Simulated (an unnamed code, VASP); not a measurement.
**Two plane-wave programs on Cs**

```
Cs
1.0
    -4.72584    4.72584    2.55534
     4.72584   -4.72584    2.55534
     4.72584    4.72584   -2.55534
Cs
2
Direct
  0.00000 0.00000 0.00000
  0.75000 0.25000 0.50000
```

Alike in both runs: task relaxation of cell and atoms; functional PBEsol; k mesh 12 × 12 × 12; occupations gaussian, width 0.1 eV; no spin polarisation.

|  | VASP | unnamed code |
| --- | --- | --- |
| version | VASP 6.6.1 | unnamed code |
| potentials or method | VASP PAW PBE potentials, release 64 (Cs_sv) | scalar-relativistic, plane waves, PAW |
| plane-wave cutoff (eV) | 600 | 420 |
| valence electrons in the cell | 18 | 18 |

```csv
,VASP,unnamed code,unnamed code less VASP
"gap on the k mesh at the Fermi level, each at its own relaxed structure (eV)",none,none,-
relaxed volume (Å³/atom),114.14,114.14,0.000
relaxed length of the cell vector where the two differ most in proportion (Å),7.155,7.155,0.0000
```

VASP's potentials were made for PBE, not for PBEsol. A gap of «none» marks a metal or a gap that the smearing closes.

Spin-orbit coupling is off throughout. Noted on VASP's run: the relaxation stopped at its first step, so nothing moved.
